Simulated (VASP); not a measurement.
## PbSe: single point with PBE-based screened hybrid with 20 % exact exchange

Crystal: PbSe.

```
CELL_PARAMETERS angstrom
3.78432 0.00000 0.00000
0.00000 3.78432 0.00000
0.00000 0.00000 3.78432
ATOMIC_POSITIONS crystal
Pb 0.00000 0.00000 0.00000
Se 0.50000 0.50000 0.50000
```

- Program: VASP 6.6.1
- Task: single point
- Functional: PBE-based screened hybrid with 20 % exact exchange
- Potentials or basis: VASP PAW PBE potentials, release 64 (Pb_d, Se)
- Cutoff: 520 eV
- k mesh: 4 × 4 × 4
- Occupations: fermi-dirac, width 0.05 eV
- Spin: no spin polarisation

The pressure is -0.8 GPa and the band gap on the k mesh is zero (bands 10 and 11 overlap by 0.35 eV).

Levels at points of the mesh, in eV from the Fermi level:
| k point | band 7 | band 8 | band 9 | band 10 | band 11 | band 12 | band 13 | band 14 |
| --- | --- | --- | --- | --- | --- | --- | --- | --- |
| (0.00, 0.00, 0.00) | -7.35 | -1.61 | -1.61 | -1.61 | 5.69 | 5.69 | 6.86 | 6.86 |
| (0.50, 0.00, 0.00) | -9.55 | -0.29 | -0.29 | -0.19 | 0.53 | 3.97 | 3.97 | 7.17 |
| (0.50, 0.50, 0.00) | -7.84 | -4.68 | -4.68 | 0.04 | 4.81 | 4.81 | 5.71 | 7.46 |
| (0.50, 0.50, 0.50) | -6.69 | -2.52 | -2.52 | -2.52 | -0.31 | -0.31 | -0.31 | 14.83 |

Run time: 7 min on 1 thread of Intel(R) Xeon(R) Platinum 8488C (Sapphire Rapids), on a shared host, peak memory 0.28 GiB.

Caveat: the k points lie up to 0.42 Å⁻¹ apart; the PAW data sets were made with another functional, which shifts forces and pressure a little; spin-orbit coupling is left out, which moves the levels of the heavy elements.
